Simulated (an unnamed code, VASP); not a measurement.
## Two plane-wave programs on Mg7Te

File INCAR:

```
PREC = Accurate
ENCUT = 600
EDIFF = 1E-6
ISMEAR = 0
SIGMA = 0.2
LREAL = F
LASPH = T
NELM = 80
ALGO = Normal
ISIF = 3
LWAVE = F
LCHARG = F
GGA = PE
IBRION = 2
NSW = 36
EDIFFG = -0.08
```

File KPOINTS:

```
regular mesh
0
Gamma
  4 4 4
```

Contents of POSCAR:

```
Mg7Te
1.0
    0.0000000000      4.1850000000      4.1850000000
    4.1850000000      0.0000000000      4.1850000000
    4.1850000000      4.1850000000      0.0000000000
Mg Te
7 1
Direct
    0.5000000000      0.0000000000      0.0000000000
    0.0000000000      0.0000000000      0.5000000000
    0.0000000000      0.5000000000      0.0000000000
    0.0000000000      0.5000000000      0.5000000000
    0.5000000000      0.5000000000      0.0000000000
    0.5000000000      0.0000000000      0.5000000000
    0.5000000000      0.5000000000      0.5000000000
    0.0000000000      0.0000000000      0.0000000000
```

Input for the unnamed code:

```yaml
crystal:
  lattice:
    - [0.0, 4.185, 4.185]
    - [4.185, 0.0, 4.185]
    - [4.185, 4.185, 0.0]
  atoms:
    - { symbol: Mg, position: [0.5, 0.0, 0.0] }
    - { symbol: Mg, position: [0.0, 0.0, 0.5] }
    - { symbol: Mg, position: [0.0, 0.5, 0.0] }
    - { symbol: Mg, position: [0.0, 0.5, 0.5] }
    - { symbol: Mg, position: [0.5, 0.5, 0.0] }
    - { symbol: Mg, position: [0.5, 0.0, 0.5] }
    - { symbol: Mg, position: [0.5, 0.5, 0.5] }
    - { symbol: Te, position: [0.0, 0.0, 0.0] }
basis:
  ecutwfc: 420
kpoints:
  mp_grid: { grid: [4, 4, 4] }
hamiltonian:
  xc: pbe
scf:
  occupations: { method: gaussian, width: 0.2 }
  lower_state_search: "off"
output:
  forces: true
  stress: true
  eigenvalues: true
relax:
  adjacent_minimum: "off"
  f_tol: 0.08
  max_steps: 16
  cell: { stress_tol: 0.8 }
```

Alike in both runs: task relaxation of cell and atoms; functional PBE; k mesh 4 × 4 × 4; occupations gaussian, width 0.2 eV; no spin polarisation.

```csv
,VASP,unnamed code
version,VASP 6.6.1,unnamed code
potentials or method,"VASP PAW PBE potentials, release 64 (Mg, Te), cutoff 600 eV","scalar-relativistic, plane waves, PAW"
valence electrons in the cell,20,86
```

VASP gave:

* gap on the k mesh at the Fermi level, each at its own relaxed structure (eV): none
* relaxed volume (Å³/atom): 23.50
* relaxed length of the cell vector where the two differ most in proportion (Å): 6.430

Q: Which values does the unnamed code return?

A: gap on the k mesh at the Fermi level, each at its own relaxed structure (eV): none; relaxed volume (Å³/atom): 23.78; relaxed length of the cell vector where the two differ most in proportion (Å): 6.455.

A gap of «none» marks a metal or a gap that the smearing closes. VASP's potentials hold 20 valence electrons a cell and the unnamed code's 86, so a difference there can come from the potentials and not from the codes.

Spin-orbit coupling is off throughout. Noted on VASP's run: the volume moved by over 15 %.

Time and hardware:

|  | unnamed code | VASP |
| --- | --- | --- |
| wall time | 10 s | not given |
| run on | 1 thread | 1 core |
| processor | Intel Xeon 6975P-C (Granite Rapids) | Intel Xeon 8259CL |
| launch command | `dft run input.yaml --threads 1 --pin off --max-ram 2560MiB --backend cpu --events-out ev --progress --plain --runs-dir out` | `mpirun -np 1 vasp_std > vasp.out` |

Each run was timed once on a host shared with other jobs, which can slow it. The unnamed code's time covers its whole relaxation, of 5 steps. The unnamed code was a development build.
